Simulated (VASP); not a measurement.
Runs of VASP 6.6.1 on Ca3H4. The structure is that of space group Im-3m (No. 229), or close to it. The cells are those of the table. The cell was generated, and may not be a known phase.

```tsv
task	cell	k mesh	cutoff (eV)	gap on the mesh (eV)	pressure (GPa)	relaxed volume (Å³/atom)
relaxation of cell and atoms	relaxed from a = 5.284 Å, angles 109.5°, 7 atoms	4 × 4 × 4	600	-	-0.1	15.77
single point	a = 5.263 Å, angles 109.5°, 7 atoms	10 × 10 × 10	520	none	0.0	-
single point	a = 5.217 Å, angles 109.5°, 7 atoms	4 × 4 × 4	520	none	(a)	-
single point	a = 5.284 Å, angles 109.5°, 7 atoms	4 × 4 × 4	520	none	-1.0	-
relaxation of cell and atoms	relaxed from a = 5.217 Å, angles 109.5°, 7 atoms	10 × 10 × 10	600	none	0.0	16.08
```

Alike in all rows: level PBE; potentials or basis VASP PAW PBE potentials, release 64 (Ca_sv, H); no spin polarisation; smearing gaussian 0.1 eV.

**Question.** Fill in the values left out.

**Answer.** (a) 0.1.

Caveats: some runs use coarse meshes; the highest band is partly filled, so the run has too few bands (at least some runs).

A gap of «none» marks levels without a gap at the run's occupations.

Wall time of the runs with 7 atoms in the input: PBE single point (3 runs), 46 s to 5.2 min each; PBE cell relaxation (2 runs), 97 s to 20 min each. They ran on one MPI rank of virtual AMD Turin. Launch command: `mpirun -np 1 vasp_std > vasp.out`. The times give a sense of scale, and aren't a controlled comparison. The hosts were shared with other jobs.
